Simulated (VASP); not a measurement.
# Br (Fm-3m) in VASP: notebook

Runs on Br. Level: PBE. Tasks: single point, relaxation of cell and atoms.

Everything below comes from runs of VASP 6.6.1. Logs are shortened: lines on timing, memory, paths and dates and some standing lists are left out, and cuts for length are marked.

## (1) The cell of the first run

It takes space group Fm-3m (No. 225, cubic). Conventional cell: a = 4.762 Å, b = 4.762 Å, c = 4.762 Å, α = 90.00°, β = 90.00°, γ = 90.00°. Br (site symmetry m-3m) has 12 Br at 3.37 Å within 4.4 Å.

## (2) Single point, PBE (volume scaled by 1.025)

INCAR reads:

```
PREC     = Accurate       # precision mode
ENCUT    = 520            # plane-wave cutoff, eV
EDIFF    = 1E-6           # SCF threshold, eV
ISMEAR   = -1             # smearing method
SIGMA    = 0.03           # smearing width, eV
LREAL    = False          # projectors in reciprocal space
LASPH    = True           # aspherical terms in the spheres
NELM     = 80             # most SCF steps
ALGO     = Normal         # electronic algorithm
ISIF     = 2              # what is computed and relaxed
LWAVE    = False          # write WAVECAR
LCHARG   = False          # write CHGCAR
GGA      = PE             # functional
NBANDS   = 10             # bands
```

KPOINTS reads:

```
regular mesh
0
Gamma
  16 16 16
```

POSCAR reads:

```
Br
1.0
    0.0000000000      2.3811795611      2.3811795611
    2.3811795611      0.0000000000      2.3811795611
    2.3811795611      2.3811795611      0.0000000000
Br
1
Direct
    0.0000000000      0.0000000000      0.0000000000
```

Potentials or basis: VASP PAW PBE potentials, release 64 (Br).

On the command line:

```console
$ cat potpaw_PBE.64/Br/POTCAR > POTCAR
$ mpirun -np 1 vasp_std > vasp.out
```

OUTCAR:

```text
PREC = Accurate
   ENCUT = 520
   EDIFF = 1E-6
   ISMEAR = -1
   LREAL = False
   LASPH = True
   NELM = 80
   ISIF = 2
   GGA = PE

 ion  position               nearest neighbor table
   1  0.000  0.000  0.000-

  LATTYP: Found a face centered cubic cell.
 ALAT       =     4.7623591222

  Lattice vectors:

 A1 = (   0.0000000000,   2.3811795611,   2.3811795611)
 A2 = (   2.3811795611,   0.0000000000,   2.3811795611)
 A3 = (   2.3811795611,   2.3811795611,   0.0000000000)

Analysis of symmetry for initial positions (statically):
=====================================================================
 Subroutine PRICEL returns:
 Original cell was already a primitive cell.

 Routine SETGRP: Setting up the symmetry group for a
 face centered cubic supercell.

 Subroutine GETGRP returns: Found 48 space group operations
 (whereof 48 operations were pure point group operations)
 out of a pool of 48 trial point group operations.

The static configuration has the point symmetry O_h .

Analysis of symmetry for dynamics (positions and initial velocities):
=====================================================================
 Subroutine PRICEL returns:
 Original cell was already a primitive cell.

 Routine SETGRP: Setting up the symmetry group for a
 face centered cubic supercell.

 Subroutine GETGRP returns: Found 48 space group operations
 (whereof 48 operations were pure point group operations)
 out of a pool of 48 trial point group operations.

The dynamic configuration has the point symmetry O_h .

 Subroutine INISYM returns: Found 48 space group operations
 (whereof 48 operations are pure point group operations),
 and found     1 'primitive' translations

----------------------------------------------------------------------------------------

                                     Primitive cell

  volume of cell :      27.0027

  direct lattice vectors                    reciprocal lattice vectors
     0.000000000  2.381179561  2.381179561    -0.209979965  0.209979965  0.209979965
     2.381179561  0.000000000  2.381179561     0.209979965 -0.209979965  0.209979965
     2.381179561  2.381179561  0.000000000     0.209979965  0.209979965 -0.209979965

  length of vectors
     3.367496430  3.367496430  3.367496430     0.363695967  0.363695967  0.363695967

  position of ions in fractional coordinates (direct lattice)
[... 73 lines left out ...]
   LSORBIT =      F    spin-orbit coupling
   LASPH  =      T    aspherical Exc in radial PAW
   ENCUT  =  520.0 eV  38.22 Ry    6.18 a.u.   6.26  6.26  6.26*2*pi/ulx,y,z
   NELM   =     80;   NELMIN=  2; NELMDL= -5     # of ELM steps
   EDIFF  = 0.1E-05   stopping-criterion for ELM
   LREAL  =      F    real-space projection
   EDIFFG = 0.1E-04   stopping-criterion for IOM
   NSW    =      0    number of steps for IOM
   IBRION =     -1    ionic relax: 0-MD 1-quasi-New 2-CG
   NFREE  =      0    steps in history (QN), initial steepest desc. (CG)
   ISIF   =      2    stress and relaxation
   ISYM   =      2    0-nonsym 1-usesym 2-fastsym
   POTIM  = 0.5000    time-step for ionic-motion
   TEBEG  =    0.0;   TEEND  =   0.0 temperature during run
   PSTRESS=    0.0 pullay stress
   NELECT =       7.0000    total number of electrons
   NUPDOWN=      -1.0000    fix difference up-down
   EMIN   =  10.00;   EMAX   =-10.00  energy-range for DOS
   EFERMI =   0.00;   METHOD = LEGACY
   ISMEAR =    -1;   SIGMA  =   0.03  broadening in eV -4-tet -1-fermi 0-gaus
   EFERMI_NEDOS =   21; number of points for ismear=-14 and -15
   IALGO  =     38    algorithm
   IMIX   =      4    mixing-type and parameters
     AMIX     =   0.40;   BMIX     =  1.00
     AMIX_MAG =   1.60;   BMIX_MAG =  1.00
  volume/ion in A,a.u.               =      27.00       182.22
  Fermi-wavevector in a.u.,A,eV,Ry     =   1.043851  1.972593 14.825260  1.089626
  Thomas-Fermi vector in A             =   2.178579
   LORBIT       =      0    0 simple, 1 ext, 2 COOP (PROOUT), +10 PAW based schemes
   GGA     = PE    functional components
   LHFCALC =     F    Hartree Fock is set to
   AEXX    =    0.0000 exact exchange contribution
   IVDW    =     0    specifies the selected vdW correction
   LEPSILON=     F    determine dielectric tensor
   LRPA    =     F    only Hartree local field effects (RPA)
 non-spin polarized calculation
  energy-cutoff  :      520.00
  volume of cell :       27.00
 maximum number of plane-waves:       745
 NGX is ok and might be reduce to    28
   NGX = 13   NGY = 13   NGZ = 13

 number of electron       7.0000002 magnetization

 Free energy of the ion-electron system (eV)
  ---------------------------------------------------
  ext. energy  EPLUGINS =         0.00000000
  ---------------------------------------------------
  free energy    TOTEN  =        -0.97891832 eV

  energy without entropy =       -0.97298692  energy(sigma->0) =       -0.97595262

 E-fermi :   1.2796     XC(G=0):  -9.1996

 val. band max:        1.2782510693   @ k =   0.3750   0.1250   0.0000
 cond. band min:       1.2829371254   @ k =   0.5000   0.1250   0.0000
 fundamental gap:      0.0046860560
 Fermi energy:         1.2796277273

 k-point     1 :       0.0000    0.0000    0.0000
  band No.  band energies     occupation
      1     -13.8402      2.00000
      2       2.1089      0.00000
      3       2.1089      0.00000
      4       2.1089      0.00000
      5       9.1457      0.00000
      6      13.8232      0.00000
      7      13.8232      0.00000
      8      13.8232      0.00000
      9      17.9195      0.00000
     10      17.9217      0.00000
[... 287 lines left out ...]
 k-point    24 :      -0.0625    0.0625    0.0000
  band No.  band energies     occupation
      1     -13.7344      2.00000
      2       1.4510      0.00658
      3       1.9244      0.00000
      4       2.0900      0.00000
      5       9.7816      0.00000
      6      13.2187      0.00000
      7      14.0086      0.00000
      8      14.1654      0.00000
      9      16.9434      0.00000
     10      17.6329      0.00000

 [... further k-points ...]
[... 5 lines left out ...]
  --------------------------------------------------------------------------------------
  -------------------------------------------------------------------------------------
  Total       -0.1118218     -0.1118218     -0.1118218     -0.0000000      0.0000000      0.0000000
  in kB       -6.6348454     -6.6348454     -6.6348454     -0.0000000      0.0000000      0.0000000
  external PRESSURE =      -6.6348454 kB  Pullay stress =       0.0000000 kB

 VOLUME and BASIS-vectors are now :
 -----------------------------------------------------------------------------
  energy-cutoff  :      520.00
  volume of cell :       27.00
      direct lattice vectors                 reciprocal lattice vectors
     0.000000000  2.381179561  2.381179561    -0.209979965  0.209979965  0.209979965
     2.381179561  0.000000000  2.381179561     0.209979965 -0.209979965  0.209979965
     2.381179561  2.381179561  0.000000000     0.209979965  0.209979965 -0.209979965

 POSITION                                       TOTAL-FORCE (eV/Angst)
 -----------------------------------------------------------------------------------
      0.00000      0.00000      0.00000        -0.000000     -0.000000     -0.000000
 -----------------------------------------------------------------------------------
    total drift:                                0.000000      0.000000      0.000000

  FREE ENERGIE OF THE ION-ELECTRON SYSTEM (eV)
  ---------------------------------------------------
  free  energy   TOTEN  =        -0.9789183237 eV

  energy  without entropy=       -0.9729869240  energy(sigma->0) =       -0.97595262
```

stdout:

```text
POSCAR found type information on POSCAR Br
 POSCAR found :  1 types and       1 ions
 scaLAPACK will be used
 LDA part: xc-table for (Slater+PW92), standard interpolation
 POSCAR, INCAR and KPOINTS ok, starting setup
 FFT: planning ... GRIDC
 FFT: planning ... GRID_SOFT
 FFT: planning ... GRID
 WAVECAR not read
 entering main loop
```

Wall time 18 s (1 thread of Intel Xeon Platinum 8488C (Sapphire Rapids), shared host); peak memory 0.17 GiB.

What came out:

* Free energy: -0.9789 eV
* Pressure: -0.7 GPa

Caveat: an odd number of electrons without spin polarisation forces a metal; a magnetic or distorted state may lie lower.

(Continued in part 2 of 2.)
